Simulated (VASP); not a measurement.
Write the native input for VASP 6.6.1 that does the following.

```yaml
Task: relaxation of cell and atoms
Functional: PBE
Potentials_or_basis: VASP PAW PBE potentials, release 64 (Si, Ru_pv, Ir)
Cutoff: 500 eV
k_mesh: 4 × 4 × 4
Occupations: gaussian, width 0.2 eV
Spin: no spin polarisation
Dipole_correction: no
Further_INCAR_settings: ALGO = Normal; EDIFF = 1e-07; IBRION = 2; EDIFFG = -0.08; NSW = 36; ISIF = 3
```

The structure of Si3IrRu lies in POSCAR:

```
Si3IrRu
1.0
    3.8585713900      0.0000000000      0.0000000000
    0.0000000000      3.8585713900      0.0000000000
    0.0000000000      0.0000000000      4.0137742600
Si Ru Ir
3 1 1
Direct
    0.0000000000      0.0000000000      0.5000000000
    0.5000000000      0.0000000000      0.0000000000
    0.0000000000      0.5000000000      0.0000000000
    0.5000000000      0.5000000000      0.5000000000
    0.0000000000      0.0000000000      0.0000000000
```

The cell was generated, and may not be a known phase.

One way to write it, as run:

INCAR

```
SYSTEM = Si3IrRu
PREC = Accurate
ENCUT = 500
EDIFF = 1E-7
ISMEAR = 0
SIGMA = 0.2
LREAL = .False.
LASPH = .True.
NELM = 120
ALGO = Normal
ISIF = 3
LWAVE = .False.
LCHARG = .False.
GGA = PE
IBRION = 2
NSW = 36
EDIFFG = -0.08
GGA_COMPAT = .False.
NELMIN = 4
```

KPOINTS

```
regular mesh
0
Gamma
  4 4 4
  0 0 0
```

Potentials or basis: VASP PAW PBE potentials, release 64 (Si, Ru_pv, Ir).

Launch:

```sh
$ cat potpaw_PBE.64/Si/POTCAR potpaw_PBE.64/Ru_pv/POTCAR potpaw_PBE.64/Ir/POTCAR > POTCAR
$ mpirun -np 1 vasp_std > vasp.out
```

It gave:

```
Relaxed volume                        : 18.85 Å³/atom
Relaxed cell                          : a = 4.547 Å, b = 4.547 Å, c = 4.558 Å, α = 90.00°, β = 90.00°, γ = 90.00°
Space group after relaxing (to 0.1 Å) : Pm-3m (No. 221)
Energy gained by relaxing             : 2091.0 meV/atom
Ionic steps                           : 7
Pressure after relaxing               : 0.3 GPa
Band gap on the k mesh                : zero (an odd number of electrons rules out a gap without spin polarisation)
```

Caveat: the k points lie up to 0.35 Å⁻¹ apart in the final cell, too coarse for converged energies and pressures of a metal; the volume moved by over 15 % at a fixed basis, so the end points are rough; the highest band is partly filled, so the run has too few bands; spin-orbit coupling is left out, which moves the levels of the heavy elements.

Wall time 2.5 min on 1 thread of Intel(R) Xeon(R) Platinum 8559C (Emerald Rapids), with other jobs on the host, peak memory 0.18 GiB.
